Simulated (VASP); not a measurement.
A run of VASP 6.6.1 is set up as follows.

INCAR

```
SYSTEM = S
ALGO = Normal
EDIFF = 1E-6
ENCUT = 520
GGA = PS
ISIF = 2
ISMEAR = 0
LASPH = .True.
LCHARG = .False.
LREAL = .False.
LWAVE = .False.
NBANDS = 9
NELM = 60
PREC = Accurate
SIGMA = 0.15
```

Contents of KPOINTS:

```
k-points
0
Gamma
  20 20 20
  0 0 0
```

File POSCAR:

```
S
1.0
    0.0000000000      2.0442091026      1.9444915854
    2.0442091026      0.0000000000      1.9444915854
    2.0442091026      2.0442091026      0.0000000000
S
1
Direct
    0.0000000000      0.0000000000      0.0000000000
```

Potentials or basis: VASP PAW PBE potentials, release 64 (S).

The run is started by

```console
$ cat potpaw_PBE.64/S/POTCAR > POTCAR
$ mpirun -np 1 vasp_std > vasp.out
```

Q: Estimate the pressure.

A: -6.8 GPa.

Q: Predict the band gap on the k mesh.

A: Zero (bands 3 and 4 overlap by 5.77 eV).

Stress tensor (GPa, compression positive):
```
-5.56  0.00  0.00
 0.00 -5.56  0.00
 0.00  0.00 -9.40
```

Caveat: the cell differs from its parent crystal (strain +0.025 along x and y, -0.025 along z); the cell stands under tension; the PAW data sets were made with another functional, which shifts forces and pressure a little.

Timing: the PBEsol single point behind this took 48 s of wall time on one MPI rank of Intel Xeon Platinum 8259CL (Skylake/Cascade Lake). The host was shared, so the time is rough.
